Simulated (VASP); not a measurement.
# Te2Pt in VASP: further runs, part 2 of 2

VASP 6.6.1. Earlier steps stand in the parts before.

### 5 Single point, PBE+D3(BJ)

This run uses another cell than the first one.

INCAR

```
SYSTEM = Te2Pt
ALGO = Normal
DIPOL = 0.5 0.5 0.500
EDIFF = 1E-6
ENCUT = 400
GGA = PE
GGA_COMPAT = .FALSE.
IDIPOL = 3
ISIF = 2
ISMEAR = 0
IVDW = 12
LASPH = .TRUE.
LCHARG = .FALSE.
LDIPOL = .TRUE.
LREAL = .FALSE.
LWAVE = .FALSE.
NBANDS = 18
NELM = 120
NELMDL = -8
PREC = Accurate
SIGMA = 0.02
```

KPOINTS

```
k-points
0
G
  9 9 1
  0 0 0
```

POSCAR

```
Te2Pt
1.0
    3.8680000000      0.0000000000      0.0000000000
   -1.9340000000      3.3497862618      0.0000000000
    0.0000000000      0.0000000000     31.4383923286
Te Pt
2 1
Direct
    0.6666666667      0.3333333333      0.4551980908
    0.3333333333      0.6666666667      0.5448019092
    0.0000000000      0.0000000000      0.5000000000
```

Potentials or basis: VASP PAW PBE potentials, release 64 (Te, Pt).

On the command line:

```
$ cat potpaw_PBE.64/Te/POTCAR potpaw_PBE.64/Pt/POTCAR > POTCAR
$ mpirun -np 1 vasp_std > vasp.out
```

OUTCAR:

```text
SYSTEM = Te2Pt
   EDIFF = 1E-6
   ENCUT = 400
   GGA = PE
   ISIF = 2
   ISMEAR = 0
   IVDW = 12
   LASPH = .TRUE.
   LREAL = .FALSE.
   NELM = 120
   NELMDL = -8
   PREC = Accurate
 IVDW          = 12

 ion  position               nearest neighbor table
   1  0.667  0.333  0.455-   3 2.64   3 2.64   3 2.64   2 3.59   2 3.59   2 3.59
   2  0.333  0.667  0.545-   3 2.64   3 2.64   3 2.64   1 3.59   1 3.59   1 3.59
   3  0.000  0.000  0.500-   1 2.64   2 2.64   2 2.64   1 2.64   1 2.64   2 2.64

  LATTYP: Found a hexagonal cell.
 ALAT       =     3.8680000000
 C/A-ratio  =     8.1278160105

  Lattice vectors:

 A1 = (   3.8680000000,   0.0000000000,   0.0000000000)
 A2 = (  -1.9340000000,   3.3497862618,   0.0000000000)
 A3 = (   0.0000000000,   0.0000000000,  31.4383923286)

Analysis of symmetry for initial positions (statically):
=====================================================================
 Subroutine PRICEL returns:
 Original cell was already a primitive cell.

 Routine SETGRP: Setting up the symmetry group for a
 hexagonal supercell.

 Subroutine GETGRP returns: Found 12 space group operations
 (whereof 12 operations were pure point group operations)
 out of a pool of 24 trial point group operations.

The static configuration has the point symmetry D_3d.

Analysis of symmetry for dynamics (positions and initial velocities):
=====================================================================
 Subroutine PRICEL returns:
 Original cell was already a primitive cell.

 Routine SETGRP: Setting up the symmetry group for a
 hexagonal supercell.

 Subroutine GETGRP returns: Found 12 space group operations
 (whereof 12 operations were pure point group operations)
 out of a pool of 24 trial point group operations.

The dynamic configuration has the point symmetry D_3d.

 Subroutine INISYM returns: Found 12 space group operations
 (whereof 12 operations are pure point group operations),
 and found     1 'primitive' translations

[... 108 lines left out ...]
   GGA     = PE    functional components
   LHFCALC =     F    Hartree Fock is set to
   AEXX    =    0.0000 exact exchange contribution
   IVDW    =    12    specifies the selected vdW correction
   LEPSILON=     F    determine dielectric tensor
   LRPA    =     F    only Hartree local field effects (RPA)
 non-spin polarized calculation
 Gauss-broadening in eV      SIGMA  =   0.02
  energy-cutoff  :      400.00
  volume of cell :      407.35
 maximum number of plane-waves:      7423
 NGX is ok and might be reduce to    28

 dipolmoment           0.000000      0.000000      0.000000 electrons x Angstroem

 number of electron      22.0000003 magnetization

 dipolmoment           0.000000      0.000000     -0.000000 electrons x Angstroem

 Free energy of the ion-electron system (eV)
  ---------------------------------------------------
  ext. energy  EPLUGINS =         0.00000000
  ---------------------------------------------------
  free energy    TOTEN  =       -13.33091347 eV

  energy without entropy =      -13.33091347  energy(sigma->0) =      -13.33091347

 E-fermi :  -2.0136     XC(G=0):  -2.3326

 val. band max:       -2.1421204285   @ k =   0.0000   0.0000   0.0000
 cond. band min:      -1.6566667078   @ k =   0.2222   0.2222   0.0000
 fundamental gap:      0.4854537207
 Fermi energy:        -2.0135675754

 k-point     1 :       0.0000    0.0000    0.0000
  band No.  band energies     occupation
      1     -15.6728      2.00000
      2     -13.5453      2.00000
      3      -7.9250      2.00000
      4      -7.7488      2.00000
      5      -7.7488      2.00000
      6      -5.9968      2.00000
[... 229 lines left out ...]
      5      -7.7662      2.00000
      6      -6.2712      2.00000
[... 10 lines left out ...]
     17       4.8546      0.00000
     18       5.5550      0.00000

------------------------ aborting loop because EDIFF is reached ----------------------------------------

 vacuum level on the upper side and lower side of the slab       (xc-potential included)        -0.076        -0.076

 Edisp (eV)   -1.09563

 E8    (eV) :    -0.5346

  FORCE on cell =-STRESS in cart. coord.  units (eV):
  Direction    XX          YY          ZZ          XY          YZ          ZX
  --------------------------------------------------------------------------------------
  -------------------------------------------------------------------------------------
  Total       3.39435     3.39435     1.86305    -0.00000     0.00000    -0.00000
  in kB      13.35067    13.35067     7.32775    -0.00000     0.00000    -0.00000
  external pressure =       11.34 kB  Pullay stress =        0.00 kB

 VOLUME and BASIS-vectors are now :
 -----------------------------------------------------------------------------
  energy-cutoff  :      400.00
  volume of cell :      407.35
      direct lattice vectors                 reciprocal lattice vectors
     3.868000000  0.000000000  0.000000000     0.258531541  0.149263255  0.000000000
    -1.934000000  3.349786262  0.000000000     0.000000000  0.298526509  0.000000000
     0.000000000  0.000000000 31.438392329     0.000000000  0.000000000  0.031808242

 POSITION                                       TOTAL-FORCE (eV/Angst)
 -----------------------------------------------------------------------------------
      1.93400      1.11660     14.31070        -0.000000      0.000000     -0.669017
     -0.00000      2.23319     17.12770         0.000000     -0.000000      0.669017
      0.00000      0.00000     15.71920         0.000000      0.000000      0.000000
 -----------------------------------------------------------------------------------
    total drift:                               -0.000000     -0.000000     -0.000000

  FREE ENERGIE OF THE ION-ELECTRON SYSTEM (eV)
  ---------------------------------------------------
  free  energy   TOTEN  =       -14.4265423091 eV

  energy  without entropy=      -14.4265423091  energy(sigma->0) =      -14.42654231

 vacuum level on the upper side and lower side of the slab         2.330         2.330
```

Run time: 2.6 min. Hardware: 1 thread of Intel Xeon (Emerald Rapids), shared host; peak memory 0.44 GiB.

Results:

```
Free energy                : -14.4265 eV
Largest force              : 0.669 eV/Å
Band gap on the k mesh     : 0.49 eV (least direct gap 1.24 eV)
Dispersion energy per atom : -0.365 eV
```

Forces in eV/Å, atoms in the order of the input:
```
Te   0.000  0.000 -0.669
Te   0.000  0.000  0.669
Pt   0.000  0.000  0.000
```

Levels at points of the mesh, in eV from the valence-band top:
| k point | band 7 | band 8 | band 9 | band 10 | band 11 | band 12 | band 13 | band 14 | band 15 | band 16 |
| --- | --- | --- | --- | --- | --- | --- | --- | --- | --- | --- |
| (0.00, 0.00, 0.00) | -3.85 | -2.34 | -1.09 | 0.00 | 0.00 | 2.49 | 2.49 | 3.66 | 3.85 | 4.40 |

Caveat: spin-orbit coupling is left out, which moves the levels of the heavy elements.

### 6 Single point, PBE+D3(BJ)

This run uses another cell than the first one.

INCAR

```
SYSTEM = Te2Pt
ALGO     = Normal         ! electronic algorithm
DIPOL    = 0.5 0.5 0.500
EDIFF    = 1E-6           ! SCF threshold, eV
ENCUT    = 400            ! plane-wave cutoff, eV
GGA      = PE             ! functional
GGA_COMPAT= .False.      
IDIPOL   = 3            
ISIF     = 2              ! what is computed and relaxed
ISMEAR   = 0              ! smearing method
IVDW     = 12             ! dispersion correction
LASPH    = .True.         ! aspherical terms in the spheres
LCHARG   = .True.         ! write CHGCAR
LDIPOL   = .True.       
LELF     = .True.         ! ELF
LREAL    = .False.        ! projectors in reciprocal space
LVACPOTAV= .True.       
LVHAR    = .True.       
LWAVE    = .False.        ! write WAVECAR
NBANDS   = 18             ! bands
NELM     = 120            ! most SCF steps
NELMDL   = -8           
PREC     = Accurate       ! precision mode
SIGMA    = 0.02           ! smearing width, eV
```

KPOINTS

```
k-points
0
Gamma
  9 9 1
  0 0 0
```

POSCAR

```
Te2Pt
1.0
    3.8680000000      0.0000000000      0.0000000000
   -1.9340000000      3.3497862618      0.0000000000
    0.0000000000      0.0000000000     31.4383923286
Te Pt
2 1
Direct
    0.6666666667      0.3333333333      0.4544187888
    0.3333333333      0.6666666667      0.5455812112
    0.0000000000      0.0000000000      0.5000000000
```

Potentials or basis: VASP PAW PBE potentials, release 64 (Te, Pt).

On the command line:

```
$ cat potpaw_PBE.64/Te/POTCAR potpaw_PBE.64/Pt/POTCAR > POTCAR
$ mpirun -np 1 vasp_std > vasp.out
```

It took 2 min on 1 thread of Intel Xeon 8481C, shared host; peak memory 0.45 GiB.

Results (log left out):

```
Free energy                            : -14.4517 eV
Largest force                          : 0.364 eV/Å
Band gap on the k mesh                 : 0.41 eV (least direct gap 1.17 eV)
Dispersion energy per atom             : -0.364 eV
Ionisation potential of the upper face : 4.44 eV
```

Forces on the atoms (eV/Å):
```
Te   0.000  0.000 -0.364
Te   0.000  0.000  0.364
Pt   0.000  0.000  0.000
```

Levels at points of the mesh, in eV from the valence-band top:
```
           k point  band 7  band 8  band 9  band 10  band 11  band 12  band 13  band 14  band 15  band 16
(0.00, 0.00, 0.00)   -3.81   -2.40   -1.17     0.00     0.00     2.41     2.41     3.60     3.87     4.37
```

Caveat: spin-orbit coupling is left out, which moves the levels of the heavy elements.

### 7 Summary

| cell | gap on the mesh (eV) | largest force (eV/Å) |
| --- | --- | --- |
| a = 3.815, b = 3.815, c = 31.438 Å, angles 90.0, 90.0, 120.0°, 3 atoms, atomic positions A | 0.29 | 0.76 |
| a = 4.080, b = 4.080, c = 31.438 Å, angles 90.0, 90.0, 120.0°, 3 atoms, atomic positions B | 0.77 | 0.32 |
| a = 3.868, b = 3.868, c = 31.438 Å, angles 90.0, 90.0, 120.0°, 3 atoms, atomic positions C | 0.73 | 1.68 |
| a = 3.868, b = 3.868, c = 31.438 Å, angles 90.0, 90.0, 120.0°, 3 atoms, atomic positions D | 0.49 | 0.67 |
| a = 3.868, b = 3.868, c = 31.438 Å, angles 90.0, 90.0, 120.0°, 3 atoms, atomic positions A | 0.41 | 0.36 |

Alike in all rows: task single point; level PBE+D3(BJ); potentials or basis VASP PAW PBE potentials, release 64 (Te, Pt); no spin polarisation; k mesh 9 × 9 × 1; cutoff (eV) 400; smearing gaussian 0.02 eV.

Caveats: spin-orbit coupling is left out, which moves the levels of the heavy elements.

Absolute energies hang on the potentials; compare differences alone.
